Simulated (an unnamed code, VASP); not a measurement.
One calculation of Si3N4, two programs

INCAR

```
ALGO     = Normal         # electronic algorithm
EDIFF    = 1E-8           # SCF threshold, eV
ENCUT    = 520            # plane-wave cutoff, eV
GGA      = PE             # functional
ISIF     = 2              # what is computed and relaxed
ISMEAR   = -1             # smearing method
LASPH    = True           # aspherical terms in the spheres
LCHARG   = False          # write CHGCAR
LEFG     = True         
LREAL    = False          # projectors in reciprocal space
LWAVE    = False          # write WAVECAR
NBANDS   = 45             # bands
NELM     = 100            # most SCF steps
PREC     = Accurate       # precision mode
SIGMA    = 0.02           # smearing width, eV
```

KPOINTS

```
k-points
0
Gamma
  4 4 9
```

The input POSCAR:

```
Si3N4
1.0
    7.6140000000      0.0000000000      0.0000000000
   -3.8070000000      6.5939174244      0.0000000000
    0.0000000000      0.0000000000      2.9123000000
Si N
6 8
Direct
    0.1799000000      0.7733000000      0.2500000000
    0.4066000000      0.1799000000      0.7500000000
    0.2267000000      0.4066000000      0.2500000000
    0.8201000000      0.2267000000      0.7500000000
    0.5934000000      0.8201000000      0.2500000000
    0.7733000000      0.5934000000      0.7500000000
    0.3333333333      0.6666666667      0.2500000000
    0.6666666667      0.3333333333      0.7500000000
    0.3356000000      0.0330000000      0.2500000000
    0.3026000000      0.3356000000      0.7500000000
    0.9670000000      0.3026000000      0.2500000000
    0.6644000000      0.9670000000      0.7500000000
    0.6974000000      0.6644000000      0.2500000000
    0.0330000000      0.6974000000      0.7500000000
```

Input for the unnamed code:

```yaml
crystal:
  lattice:
    - [7.614, 0.0, 0.0]
    - [-3.807, 6.5939174244, 0.0]
    - [0.0, 0.0, 2.9123]
  atoms:
    - { symbol: Si, position: [0.1799, 0.7733, 0.25] }
    - { symbol: Si, position: [0.4066, 0.1799, 0.75] }
    - { symbol: Si, position: [0.2267, 0.4066, 0.25] }
    - { symbol: Si, position: [0.8201, 0.2267, 0.75] }
    - { symbol: Si, position: [0.5934, 0.8201, 0.25] }
    - { symbol: Si, position: [0.7733, 0.5934, 0.75] }
    - { symbol: "N", position: [0.3333333333, 0.6666666667, 0.25] }
    - { symbol: "N", position: [0.6666666667, 0.3333333333, 0.75] }
    - { symbol: "N", position: [0.3356, 0.033, 0.25] }
    - { symbol: "N", position: [0.3026, 0.3356, 0.75] }
    - { symbol: "N", position: [0.967, 0.3026, 0.25] }
    - { symbol: "N", position: [0.6644, 0.967, 0.75] }
    - { symbol: "N", position: [0.6974, 0.6644, 0.25] }
    - { symbol: "N", position: [0.033, 0.6974, 0.75] }
kpoints:
  mp_grid: { grid: [4, 4, 9] }
scf:
  occupations: { method: fermi_dirac, width: 0.02 }
hamiltonian:
  xc: pbe
  pseudopotentials: { kind: paw, frozen_core: stored }
output:
  forces: true
  stress: true
  populations: true
  efg: { quadrupole_moments_barn: { "N": 0.02044 } }
```

Alike in both runs: task electric field gradients; functional PBE; k mesh 4 × 4 × 9; occupations fermi-dirac, width 0.02 eV; no spin polarisation.

|  | VASP | unnamed code |
| --- | --- | --- |
| version | VASP 6.6.1 | unnamed code |
| potentials or method | VASP PAW PBE potentials, release 64 (Si, N) | plane-wave PAW, scalar-relativistic |
| plane-wave cutoff (eV) | 520 | 420 |
| valence electrons in the cell | 64 | 64 |

The unnamed code gave:

```
gap on the k mesh at the Fermi level (eV)                     : 4.32
pressure (GPa)                                                : 4.8
traceless stress, the component that is largest in VASP (GPa) : -2.09
rms of the force components (eV/Å)                            : 0.289
size of Vzz on the site where it differs most (V/Å²)          : 50.5
```

Question: Estimate VASP's values.

Answer: gap on the k mesh at the Fermi level (eV): 4.30; pressure (GPa): 4.5; traceless stress, the component that is largest in VASP (GPa): -2.13; rms of the force components (eV/Å): 0.290; size of Vzz on the site where it differs most (V/Å²): 45.6.

Atom by atom the forces differ by 0.003 eV/Å (rms over components). With one functional, cell and mesh, what is left measures potentials, basis and numerics.

Run times:

- unnamed code: 12 s of wall time on 1 thread of an Intel Xeon Platinum 8259CL (Skylake/Cascade Lake), started by `dft run input.yaml --threads 1 --pin off --max-ram 3072MiB --backend cpu --events-out ev --progress --plain --runs-dir out`.

Each time is that of a single run on a host shared with other jobs, which can slow it. A run may also have computed things that aren't shown. The unnamed code was a development build. These times show the scale of the cost.
